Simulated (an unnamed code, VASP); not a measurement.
## AlAs: VASP beside the unnamed code

The input INCAR:

```
PREC = Accurate
ENCUT = 500
EDIFF = 1E-6
ISMEAR = -1
SIGMA = 0.05
LREAL = False
LASPH = True
NELM = 120
ALGO = Normal
ISIF = 2
LWAVE = False
LCHARG = False
GGA = PE
IVDW = 12
NBANDS = 11
GGA_COMPAT = False
```

The input KPOINTS:

```
regular mesh
0
Gamma
  8 8 8
```

POSCAR

```
AlAs
1.0
    0.0000000000      2.8304000000      2.8304000000
    2.8304000000      0.0000000000      2.8304000000
    2.8304000000      2.8304000000      0.0000000000
As Al
1 1
Direct
    0.7500000000      0.7500000000      0.7500000000
    0.0000000000      0.0000000000      0.0000000000
```

The input input.yaml:

```yaml
crystal:
  lattice:
    - [0.0, 2.8304, 2.8304]
    - [2.8304, 0.0, 2.8304]
    - [2.8304, 2.8304, 0.0]
  atoms:
    - { symbol: As, position: [0.75, 0.75, 0.75] }
    - { symbol: Al, position: [0.0, 0.0, 0.0] }
hamiltonian:
  xc: pbe
  pseudopotentials: { kind: paw }
  dispersion: d3bj
kpoints:
  mp_grid: { grid: [8, 8, 8] }
scf:
  occupations: { method: fermi_dirac, width: 0.05 }
output:
  forces: true
  stress: true
  eigenvalues: true
  write_density: true
  write_potential: true
  elf: true
  volumetric_format: npy
```

Alike in both runs: task single point; functional PBE; dispersion D3(BJ); k mesh 8 × 8 × 8; occupations fermi-dirac, width 0.05 eV; no spin polarisation.

|  | VASP | unnamed code |
| --- | --- | --- |
| version | VASP 6.6.1 | unnamed code |
| potentials or method | VASP PAW PBE potentials, release 64 (As, Al) | unnamed-code PAW |
| plane-wave cutoff (eV) | 500 | 420 |
| valence electrons in the cell | 8 | 18 |

|  | VASP | unnamed code | unnamed code less VASP |
| --- | --- | --- | --- |
| gap on the k mesh at the Fermi level (eV) | 1.43 | 1.44 | +0.010 |
| least direct gap on the mesh (eV) | 2.06 | 2.05 | -0.007 |
| pressure (GPa) | 0.3 | 0.2 | -0.19 |

VASP's potentials hold 8 valence electrons a cell and the unnamed code's 18, so a difference there can come from the potentials and not from the codes.

Time and hardware:

|  | VASP | unnamed code |
| --- | --- | --- |
| wall time | not given | 1.1 s |
| run on | 1 core | 2 threads |
| processor | Intel Xeon Platinum 8488C (Sapphire Rapids) | Arm Neoverse V2 |
| launch command | `mpirun -np 1 vasp_std > vasp.out` | `dft run input.yaml --threads 2 --pin off --max-ram 5120MiB --backend cpu --events-out ev --progress --plain --runs-dir out` |

Each run was timed once on a host shared with other jobs, which can slow it. A run may also have computed things that aren't shown. The unnamed code was a development build. These times show the scale of the cost.
